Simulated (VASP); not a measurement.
OsO: single point with PBE

Crystal: OsO.

```
Os O
1.0
     3.32112    0.00000    0.00000
    -1.66056    2.87617    0.00000
     0.00000    0.00000    4.65903
Os O
1 1
Direct
  0.00000 0.00000 0.50000
  0.00000 0.00000 0.00000
```

```json
{
  "Program": "VASP 6.6.1",
  "Task": "single point",
  "Functional": "PBE",
  "Potentials or basis": "VASP PAW PBE potentials, release 64 (Os_sv_GW, O)",
  "Cutoff": "700 eV",
  "k mesh": "8 × 8 × 5",
  "Occupations": "fermi-dirac, width 0.1 eV",
  "Spin": "non-collinear spin, zero start, spin-orbit coupling",
  "Starting moments": "[[0.0, 0.0, 0.0], [0.0, 0.0, 0.0]] μB"
}
```

| Property | Result |
| --- | --- |
| Pressure | -38.0 GPa |
| Net moment | 0.00 μB per cell |
| Valence electrons inside the program's atomic spheres | Os 14.06; O 4.71 |

Stress tensor (GPa, compression positive):
```
-20.15   0.00   0.00
  0.00 -20.15   0.00
  0.00   0.00 -73.55
```

Moments on the atoms (μB; x, y, z):
```
Os  0.00 0.00 0.00
O   0.00 0.00 0.00
```

Run time: 3.4 min on 1 thread of Intel(R) Xeon(R) Platinum 8259CL CPU @ 2.50GHz (Skylake/Cascade Lake) (shared host), peak memory 0.38 GiB.

Caveat: the stress differs along the axes, from -74 to -20 GPa.
